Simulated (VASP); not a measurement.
Wanted: the native input for a VASP 6.6.1 run.

```yaml
Task: single point
Functional: PBE
Potentials_or_basis: VASP PAW PBE potentials, release 64 (Mo_sv, W_sv)
Cutoff: 500 eV
k_mesh: 5 × 5 × 5
Occupations: gaussian, width 0.2 eV
Spin: no spin polarisation
Dipole_correction: no
Further_INCAR_settings: ALGO = Normal; EDIFF = 1e-06; NBANDS = 36
```

The structure of MoW3 lies in POSCAR:

```
MoW3
1.0
    2.2469723263      1.2972900775      3.6683092860
   -2.2469723263      1.2972900775      3.6683092860
    0.0000000000     -2.5945801549      3.6683092860
Mo W
1 3
Direct
    0.5000000000      0.5000000000      0.5000000000
    0.0000000000      0.0000000000      0.0000000000
    0.7499897165      0.7499897165      0.7499897165
    0.2500102835      0.2500102835      0.2500102835
```

The cell was generated, and may not be a known phase.

One way to write it, as run:

INCAR

```
SYSTEM = MoW3
  PREC = Accurate
  ENCUT = 500
  EDIFF = 1E-6
  ISMEAR = 0
  SIGMA = 0.2
  LREAL = .False.
  LASPH = .True.
  NELM = 120
  ALGO = Normal
  ISIF = 2
  LWAVE = .False.
  LCHARG = .True.
  GGA = PE
  LELF = .True.
  LVHAR = .True.
  NBANDS = 36
  GGA_COMPAT = .False.
```

KPOINTS

```
Automatic mesh
0
Gamma
  5 5 5
  0 0 0
```

Potentials or basis: VASP PAW PBE potentials, release 64 (Mo_sv, W_sv).

Launch:

```bash
$ cat potpaw_PBE.64/Mo_sv/POTCAR potpaw_PBE.64/W_sv/POTCAR > POTCAR
$ mpirun -np 1 vasp_std > vasp.out
```

It gave:

```json
{
  "Pressure": "0.5 GPa",
  "Band gap on the k mesh": "zero (bands 28 and 29 overlap by 0.40 eV)"
}
```

Caveat: spin-orbit coupling is left out, which moves the levels of the heavy elements.

It took 38 s on 1 thread of Intel(R) Xeon(R) Processor (Emerald Rapids), on a shared host, peak memory 0.22 GiB.
